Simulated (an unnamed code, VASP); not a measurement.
## AlInSb2 in VASP and in the unnamed code

```
Al Sb In
1.0
     4.35394    0.00000    0.00000
     0.00000    6.15741    0.00000
     0.00000    0.00000   18.28708
Al Sb In
4 8 4
Direct
  0.00000 0.99483 0.00070
  0.50000 0.49304 0.12035
  0.00000 0.99304 0.23678
  0.50000 0.49483 0.35644
  0.50000 0.23907 0.00292
  0.00000 0.74055 0.11848
  0.50000 0.24055 0.23865
  0.00000 0.73907 0.35422
  0.50000 0.26959 0.47950
  0.00000 0.77011 0.61350
  0.50000 0.27011 0.74363
  0.00000 0.76959 0.87763
  0.00000 0.99493 0.48092
  0.50000 0.49787 0.61150
  0.00000 0.99787 0.74564
  0.50000 0.49493 0.87621
```

Alike in both runs: functional PBEsol; k mesh 6 × 4 × 2; occupations gaussian, width 0.03 eV; no spin polarisation.

The unnamed code relaxed the structure, and its values are those at the end. VASP's run is a single point on that final structure, the one shown.

|  | VASP | unnamed code |
| --- | --- | --- |
| version | VASP 6.6.1 | unnamed code |
| potentials or method | VASP PAW PBE potentials, release 64 (Al, Sb, In_d), cutoff 400 eV | scalar-relativistic, plane waves, PAW |
| valence electrons in the cell | 104 | 184 |

VASP gave:

```
gap on the k mesh at the Fermi level (eV) : 0.23
least direct gap on the mesh (eV)         : 0.30
rms of the force components (eV/Å)        : 0.008
```

Task: What did the unnamed code give for the same quantities?

Result: gap on the k mesh at the Fermi level (eV): 0.24; least direct gap on the mesh (eV): 0.29; rms of the force components (eV/Å): 0.002.

VASP's potentials were made for PBE, not for PBEsol, and the unnamed code warns of the same on its side. The functional is the same, so the differences come from potentials, cutoffs and numerics. VASP's potentials hold 104 valence electrons a cell and the unnamed code's 184, so a difference there can come from the potentials and not from the codes. The unnamed code's warnings: structure snapped to symmetry.

Spin-orbit coupling is off throughout.

Cost of the runs:

- unnamed code: 108 s of wall time on 4 threads of an Intel Xeon Platinum 8375C (Ice Lake), started by `dft run input.yaml --threads 4 --pin off --max-ram 10240MiB --backend cpu --events-out ev --progress --plain --runs-dir out`.

Each run was timed once on a shared host, so it is rough. The unnamed code's time covers its whole relaxation, of 5 steps. The unnamed code was a development build.
